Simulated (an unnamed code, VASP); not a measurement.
Mo: VASP beside the unnamed code

```
CELL_PARAMETERS angstrom
-1.60913 1.60913 1.60913
1.60913 -1.60913 1.60913
1.60913 1.60913 -1.60913
ATOMIC_POSITIONS crystal
Mo 0.00000 0.00000 0.00000
```

Alike in both runs: task single point; functional LDA; k mesh 22 × 22 × 22; occupations gaussian, width 0.15 eV; no spin polarisation.

|  | VASP | unnamed code |
| --- | --- | --- |
| version | VASP 6.6.1 | unnamed code |
| potentials or method | VASP PAW LDA potentials, release 64 (Mo_sv), cutoff 520 eV | scalar-relativistic, plane waves, PAW |
| valence electrons in the cell | 14 | 14 |

```csv
,VASP,unnamed code,unnamed code less VASP
gap on the k mesh at the Fermi level (eV),none,none,-
pressure (GPa),-23.0,-23.8,-0.81
```

LDA's correlation is that of Perdew and Zunger in VASP and of Perdew and Wang (1992) in the unnamed code. A gap of «none» marks a metal or a gap that the smearing closes.

Cost of the runs:

- unnamed code: 5.5 s of wall time on 1 thread of an Arm Neoverse N1, started by `dft run input.yaml --threads 1 --pin off --max-ram 2048MiB --backend cpu --events-out ev --progress --plain --runs-dir out`.

Each time is that of a single run on a shared host, so it is rough. A run may also have computed things that aren't shown. The unnamed code was a development build.
